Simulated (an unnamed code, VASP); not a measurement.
SnO in VASP and in the unnamed code

INCAR

```
SYSTEM = SnO
ALGO     = Normal         ! electronic algorithm
DIPOL    = 0.5 0.5 0.408
EDIFF    = 1E-6           ! SCF threshold, eV
ENCUT    = 520            ! plane-wave cutoff, eV
GGA      = PE             ! functional
GGA_COMPAT= .FALSE.      
IDIPOL   = 3            
ISIF     = 2              ! what is computed and relaxed
ISMEAR   = 0              ! smearing method
IVDW     = 12             ! dispersion correction
LASPH    = .TRUE.         ! aspherical terms in the spheres
LCHARG   = .TRUE.         ! write CHGCAR
LDIPOL   = .TRUE.       
LELF     = .TRUE.         ! ELF
LREAL    = .FALSE.        ! projectors in reciprocal space
LVACPOTAV= .TRUE.       
LVHAR    = .TRUE.       
LWAVE    = .FALSE.        ! write WAVECAR
NBANDS   = 50             ! bands
NELM     = 120            ! most SCF steps
NELMDL   = -8           
PREC     = Accurate       ! precision mode
SIGMA    = 0.05           ! smearing width, eV
```

The input KPOINTS:

```
k-points
0
G
  7 7 1
  0 0 0
```

Contents of POSCAR:

```
SnO
1.0
    3.8201708766      0.0000000000      0.0000000000
    0.0000000000      3.8201708766      0.0000000000
    0.0000000000      0.0000000000     22.2260720666
Sn O
4 4
Direct
    0.5000000000      0.0000000000      0.2024649244
    0.0000000000      0.5000000000      0.3087831270
    0.2500000000      0.7500000000      0.5067488308
    0.7500000000      0.2500000000      0.6130670334
    0.0000000000      0.0000000000      0.2556240257
    0.5000000000      0.5000000000      0.2556240257
    0.7500000000      0.7500000000      0.5599079321
    0.2500000000      0.2500000000      0.5599079321
```

Input for the unnamed code:

```yaml
crystal:
  lattice:
    - [3.8201708766, 0.0, 0.0]
    - [0.0, 3.8201708766, 0.0]
    - [0.0, 0.0, 22.2260720666]
  atoms:
    - { symbol: Sn, position: [0.5, 0.0, 0.2024649244] }
    - { symbol: O, position: [0.0, 0.0, 0.2556240257] }
    - { symbol: O, position: [0.5, 0.5, 0.2556240257] }
    - { symbol: Sn, position: [0.0, 0.5, 0.308783127] }
    - { symbol: Sn, position: [0.25, 0.75, 0.5067488308] }
    - { symbol: O, position: [0.75, 0.75, 0.5599079321] }
    - { symbol: O, position: [0.25, 0.25, 0.5599079321] }
    - { symbol: Sn, position: [0.75, 0.25, 0.6130670334] }
kpoints:
  mp_grid: { grid: [7, 7, 1] }
hamiltonian:
  xc: pbe
  pseudopotentials: { kind: paw, paw: { folder: soft_1 } }
  dispersion: d3bj
scf:
  occupations: { method: gaussian, width: 0.05 }
  lower_state_search: standard
  mixing: { preconditioner: kerker }
output:
  forces: true
  eigenvalues: true
efield:
  axis: 3
  dipole_correction: true
  ramp_width: 0.04
```

Alike in both runs: task single point; functional PBE; dispersion D3(BJ); k mesh 7 × 7 × 1; occupations gaussian, width 0.05 eV; no spin polarisation.

```csv
,VASP,unnamed code
version,VASP 6.6.1,unnamed code
potentials or method,"VASP PAW PBE potentials, release 64 (Sn_d, O)","scalar-relativistic, plane waves, PAW"
plane-wave cutoff (eV),520,420
valence electrons in the cell,80,80
```

VASP gave:

| Item | Value |
| --- | --- |
| gap on the k mesh at the Fermi level (eV) | 2.58 |
| rms of the force components (eV/Å) | 0.048 |

Task: What did the unnamed code give for the same quantities?

Result: gap on the k mesh at the Fermi level (eV): 2.63; rms of the force components (eV/Å): 0.015.

Time and hardware:

- unnamed code: 120 s of wall time on 1 thread of an Arm Neoverse N1, started by `dft run input.yaml --threads 1 --pin off --max-ram 3072MiB --backend cpu --events-out ev --progress --plain --runs-dir out`.

Each time is that of a single run on a shared host, so it is rough. A run may also have computed things that aren't shown. The unnamed code was a development build. These times show the scale of the cost.
